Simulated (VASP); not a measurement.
Set up this calculation in VASP 6.6.1, as the native input.

```
Task                   : single point
Functional             : PBEsol
Potentials or basis    : VASP PAW PBE potentials, release 64 (Al, Cl, H)
Cutoff                 : 400 eV
k mesh                 : 2 × 2 × 1
Occupations            : fermi-dirac, width 0.15 eV
Spin                   : no spin polarisation
Dipole correction      : no
Further INCAR settings : ALGO = Normal; EDIFF = 1e-06; NBANDS = 43; NELMDL = -8
```

The structure of Al16HCl lies in POSCAR:

```
Al16HCl
1.0
    5.7275650000      0.0000000000      0.0000000000
    2.8637820000      4.9602170000      0.0000000000
    0.0000000000      0.0000000000     22.0148060000
Al Cl H
16 1 1
Direct
    0.0000000000      0.0000000000      0.0454239751
    0.5000030554      0.0000000000      0.0454239751
    0.0000024282      0.4999982864      0.0454239751
    0.5000054836      0.4999982864      0.0454239751
    0.1669409960      0.1670289828      0.1431990816
    0.6658912777      0.1665854538      0.1430718944
    0.1666725640      0.6658579655      0.1431718272
    0.6667974476      0.6669063067      0.1425358915
   -0.1668276856      0.3327475391      0.2467339481
    0.3328985261      0.3332313889      0.2468111688
   -0.1662386802      0.8336328834      0.2470610007
    0.3325429391      0.8334917605      0.2468111688
   -0.0017858240     -0.0029232592      0.3511182429
    0.4947290937      0.0051005833      0.3453584828
    0.0070871560      0.4939300035      0.3444454609
    0.4992325002      0.4965508565      0.3455583483
    0.6663907754      0.6897883701      0.4669084979
    0.7944893586      0.7294237329      0.4171874147
```

The input as run:

INCAR

```
SYSTEM = Al16HCl
PREC = Accurate
ENCUT = 400
EDIFF = 1E-6
ISMEAR = -1
SIGMA = 0.15
LREAL = .FALSE.
LASPH = .TRUE.
NELM = 120
ALGO = Normal
ISIF = 2
LWAVE = .FALSE.
LCHARG = .FALSE.
GGA = PS
NBANDS = 43
GGA_COMPAT = .FALSE.
NELMDL = -8
```

KPOINTS

```
Automatic mesh
0
G
  2 2 1
  0 0 0
```

Potentials or basis: VASP PAW PBE potentials, release 64 (Al, Cl, H).

Run with:

```console
$ cat potpaw_PBE.64/Al/POTCAR potpaw_PBE.64/Cl/POTCAR potpaw_PBE.64/H/POTCAR > POTCAR
$ mpirun -np 1 vasp_std > vasp.out
```

It gave:

The largest force is 0.732 eV/Å and the band gap on the k mesh is zero (bands 28 and 29 overlap by 0.06 eV).

Caveat: the k points lie up to 0.63 Å⁻¹ apart; there is no dipole correction, which matters where the two faces differ; the PAW data sets were made with another functional, which shifts forces and pressure a little.

Wall time 2.6 min on 1 thread of Intel Xeon 8481C, on a shared host, peak memory 0.53 GiB.
